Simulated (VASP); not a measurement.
Crystal: MnSi.

```
Mn Si
1.0
     4.55800    0.00000    0.00000
     0.00000    4.55800    0.00000
     0.00000    0.00000    4.55800
Mn Si
4 4
Direct
  0.13800 0.13800 0.13800
  0.36200 0.86200 0.63800
  0.63800 0.36200 0.86200
  0.86200 0.63800 0.36200
  0.84500 0.84500 0.84500
  0.65500 0.15500 0.34500
  0.34500 0.65500 0.15500
  0.15500 0.34500 0.65500
```

Base run:

| Property | Result |
| --- | --- |
| Program | VASP 6.6.1 |
| Functional | PBE |
| Potentials or basis | VASP PAW PBE potentials, release 64 (Mn_pv, Si) |
| Cutoff | 520 eV |
| k mesh | 5 × 5 × 5 |
| Occupations | gaussian, width 0.05 eV |
| Spin | collinear spin, ferromagnetic start |
| Starting moments | [4.5, 4.5, 4.5, 4.5, 0.0, 0.0, 0.0, 0.0] μB |
| Hubbard terms | Mn d U = 3.9 eV |

Its results: pressure 19.0 GPa; site moments Mn +2.96; Si -0.20 μB; largest force 0.562 eV/Å.

Problem. The run is repeated on the same cell with these changes: moments at the start from [4.5, 4.5, 4.5, 4.5, 0.0, 0.0, 0.0, 0.0] to [2.5, 2.5, 2.5, 2.5, 0.0, 0.0, 0.0, 0.0]; fixed moment from none to 10 μB. What comes out?

Solution. Pressure 17.9 GPa; site moments Mn +2.92; Si -0.21 μB; largest force 0.510 eV/Å.

Caveats: the cell stands under pressure; the U is typed as a test and isn't derived for this compound; the total moment is fixed, so each spin has its own Fermi level and the state may be an excited one (at least some runs).

Of two timed runs behind this (PBE+U single point; inputs of 8 atoms), the shorter took 79 s of wall time and the longer 1.7 min, on one MPI rank of Intel Xeon 8481C. Launch command: `mpirun -np 1 vasp_std > vasp.out`. The hosts were shared, so the times are rough.
